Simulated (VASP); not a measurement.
# Sn2Te (P-3m1) in VASP: notebook, part 2 of 2

VASP 6.6.1. Earlier steps stand in the parts before.

### 3 Relaxation of cell and atoms, PBE

Input file INCAR:

```
SYSTEM = Sn2Te
ALGO = Fast
EDIFF = 1E-6
EDIFFG = -0.01
ENCUT = 600
GGA = PE
IBRION = 2
ISIF = 3
ISMEAR = 0
LASPH = .True.
LCHARG = .False.
LREAL = .False.
LWAVE = .False.
NELM = 80
NSW = 100
PREC = Accurate
SIGMA = 0.1
```

Input file KPOINTS:

```
k-points
0
Gamma
  12 12 6
  0 0 0
```

Input file POSCAR:

```
Sn2Te
1.0
    4.0648470758      0.0000000000      0.0000000000
   -2.0324235379      3.5202608301      0.0000000000
    0.0000000000      0.0000000000      6.4609613851
Sn Te
2 1
Direct
    0.6666666667      0.3333333333      0.8211589800
    0.3333333333      0.6666666667      0.1788410200
    0.0000000000      0.0000000000      0.5000000000
```

Potentials or basis: VASP PAW PBE potentials, release 64 (Sn_d, Te).

Command:

```console
cat potpaw_PBE.64/Sn_d/POTCAR potpaw_PBE.64/Te/POTCAR > POTCAR
mpirun -np 1 vasp_std > vasp.out
```

OUTCAR:

```text
SYSTEM = Sn2Te
   EDIFF = 1E-6
   EDIFFG = -0.01
   ENCUT = 600
   GGA = PE
   IBRION = 2
   ISIF = 3
   ISMEAR = 0
   LASPH = .True.
   LREAL = .False.
   NELM = 80
   NSW = 100
   PREC = Accurate

 ion  position               nearest neighbor table
   1  0.667  0.333  0.821-   3 3.13   3 3.13   3 3.13   2 3.29   2 3.29   2 3.29
   2  0.333  0.667  0.179-   3 3.13   3 3.13   3 3.13   1 3.29   1 3.29   1 3.29
   3  0.000  0.000  0.500-   1 3.13   2 3.13   2 3.13   1 3.13   1 3.13   2 3.13

  LATTYP: Found a hexagonal cell.
 ALAT       =     4.0648470758
 C/A-ratio  =     1.5894721904

  Lattice vectors:

 A1 = (   4.0648470758,   0.0000000000,   0.0000000000)
 A2 = (  -2.0324235379,   3.5202608301,   0.0000000000)
 A3 = (   0.0000000000,   0.0000000000,   6.4609613851)
[... 370 lines left out ...]
  ext. energy  EPLUGINS =         0.00000000
  ---------------------------------------------------
  free energy    TOTEN  =       -10.95390375 eV

  energy without entropy =      -10.94333380  energy(sigma->0) =      -10.94861877

 E-fermi :   6.7790     XC(G=0):  -9.6142

 val. band max:        6.7697766298   @ k =  -0.0833   0.4167   0.1667
 cond. band min:       6.7865620973   @ k =  -0.2500  -0.4167   0.3333
 fundamental gap:      0.0167854675
 Fermi energy:         6.7790240377

 k-point     1 :       0.0000    0.0000    0.0000
  band No.  band energies     occupation
      1     -14.8551      2.00000
      2     -14.8551      2.00000
      3     -14.7730      2.00000
      4     -14.7698      2.00000
      5     -14.7698      2.00000
      6     -14.6741      2.00000
[... 565 lines left out ...]
     20       9.5298      0.00000
     21       9.8391      0.00000

 [... further k-points ...]

------------------------ aborting loop because EDIFF is reached ----------------------------------------

  FORCE on cell =-STRESS in cart. coord.  units (eV):
  Direction    XX          YY          ZZ          XY          YZ          ZX
  --------------------------------------------------------------------------------------
  -------------------------------------------------------------------------------------
  Total        0.0022806      0.0022806      0.0147213      0.0000000      0.0000000      0.0000000
  in kB        0.0394705      0.0394705      0.2547836      0.0000000      0.0000000      0.0000000
  external PRESSURE =       0.1112416 kB  Pullay stress =       0.0000000 kB
[... 18 lines left out ...]
  FREE ENERGIE OF THE ION-ELECTRON SYSTEM (eV)
  ---------------------------------------------------
  free  energy   TOTEN  =       -10.9539037487 eV

  energy  without entropy=      -10.9433337987  energy(sigma->0) =      -10.94861877

 reached required accuracy - stopping structural energy minimisation
```

OSZICAR:

```text
N       E                     dE             d eps       ncg     rms          rms(c)
DAV:   1     0.288841219980E+03    0.28884E+03   -0.18651E+04  4215   0.233E+03
DAV:   2     0.214590021240E+02   -0.26738E+03   -0.26202E+03  4230   0.510E+02
[... 155 lines left out ...]
DAV:   1    -0.109547119427E+02   -0.86733E-03   -0.24582E-02  4900   0.196E+00    0.163E-01
RMM:   2    -0.109540858453E+02    0.62610E-03   -0.14148E-03  4723   0.511E-01    0.800E-02
RMM:   3    -0.109538963135E+02    0.18953E-03   -0.49619E-04  4581   0.277E-01    0.173E-02
RMM:   4    -0.109538998000E+02   -0.34865E-05   -0.11079E-04  5195   0.986E-02    0.103E-02
RMM:   5    -0.109539035949E+02   -0.37949E-05   -0.33330E-05  5896   0.493E-02    0.117E-02
RMM:   6    -0.109539037487E+02   -0.15381E-06   -0.20605E-06  2912   0.144E-02
  16 F= -.10953904E+02 E0= -.10948619E+02  d E =-.587499E-04
```

CONTCAR:

```text
Sn2Te
   1.00000000000000
     4.3234978250372595    0.0000000000000000    0.0000000000000000
    -2.1617489125186298    3.7442589496394154    0.0000000000000001
     0.0000000000000000    0.0000000000000001    5.7185083246225306
  Sn              Te
     2     1
Direct
     0.6666666667000030    0.3333333332999970    0.8396822279230153
     0.3333333332999970    0.6666666667000030    0.1603177720769849
     0.0000000000000000    0.0000000000000000    0.5000000000000000

  0.00000000E+00  0.00000000E+00  0.00000000E+00
  0.00000000E+00  0.00000000E+00  0.00000000E+00
  0.00000000E+00  0.00000000E+00  0.00000000E+00
```

Wall time 19 min (1 thread of Intel Xeon 6975P-C (Granite Rapids), shared host); peak memory 0.4 GiB.

What came out:

* Free energy: -10.9539 eV
* Relaxed volume: 30.86 Å³/atom
* Relaxed cell: a = 4.323 Å, b = 4.323 Å, c = 5.719 Å, α = 90.00°, β = 90.00°, γ = 120.00°
* Space group after relaxing (to 0.1 Å): P-3m1 (No. 164)
* Energy gained by relaxing: 23.4 meV/atom
* Ionic steps: 16
* Pressure after relaxing: 0.0 GPa
* Band gap on the k mesh: zero (bands 17 and 18 overlap by 2.78 eV)

The path:
| step | energy change (eV) | largest force (eV/Å) | pressure (GPa) | volume (Å³) |
| --- | --- | --- | --- | --- |
| 1 | 0.0000 | 0.0615 | 0.02 | 92.45 |
| 2 | -0.0071 | 0.0850 | 0.25 | 92.49 |
| 3 | -0.0262 | 0.1886 | 0.35 | 92.54 |
| 4 | -0.0447 | 0.3484 | 0.48 | 92.36 |
| 5 | -0.0510 | 0.2978 | 0.27 | 92.91 |
| 6 | -0.0582 | 0.1864 | -0.62 | 94.42 |
| 7 | -0.0641 | 0.1366 | -0.36 | 93.81 |
| 8 | -0.0680 | 0.0859 | -0.02 | 93.21 |
| 9 | -0.0689 | 0.0358 | 0.14 | 92.02 |
| 10 | -0.0698 | 0.0336 | 0.04 | 92.61 |
| 11 | -0.0698 | 0.0189 | 0.05 | 92.51 |
| 12 | -0.0698 | 0.0296 | 0.01 | 92.55 |
| 13 | -0.0699 | 0.0158 | -0.06 | 92.61 |
| 14 | -0.0700 | 0.0110 | -0.03 | 92.65 |
| 15 | -0.0700 | 0.0041 | -0.11 | 92.71 |
| 16 | -0.0701 | 0.0004 | 0.01 | 92.57 |

Final structure:
```yaml
crystal:
  lattice:
    - [4.32350, 0.00000, 0.00000]
    - [-2.16175, 3.74426, 0.00000]
    - [0.00000, 0.00000, 5.71851]
  atoms:
    - { symbol: Sn, position: [0.66667, 0.33333, 0.83968] }
    - { symbol: Sn, position: [0.33333, 0.66667, 0.16032] }
    - { symbol: Te, position: [0.00000, 0.00000, 0.50000] }
```

Levels at points of the mesh, in eV from the Fermi level:
| k point | band 15 | band 16 | band 17 | band 18 | band 19 | band 20 |
| --- | --- | --- | --- | --- | --- | --- |
| (0.00, 0.00, 0.00) | -1.58 | 0.50 | 0.50 | 0.52 | 0.54 | 4.02 |
| (0.50, 0.00, 0.00) | -3.16 | -3.01 | -2.19 | 1.37 | 2.33 | 2.53 |
| (0.00, 0.00, 0.50) | -1.57 | -1.57 | 1.34 | 1.34 | 2.21 | 2.21 |
| (0.50, 0.00, 0.50) | -2.42 | -1.56 | -0.78 | -0.74 | 2.16 | 3.36 |

Caveat: spin-orbit coupling is left out, which moves the levels of the heavy elements.
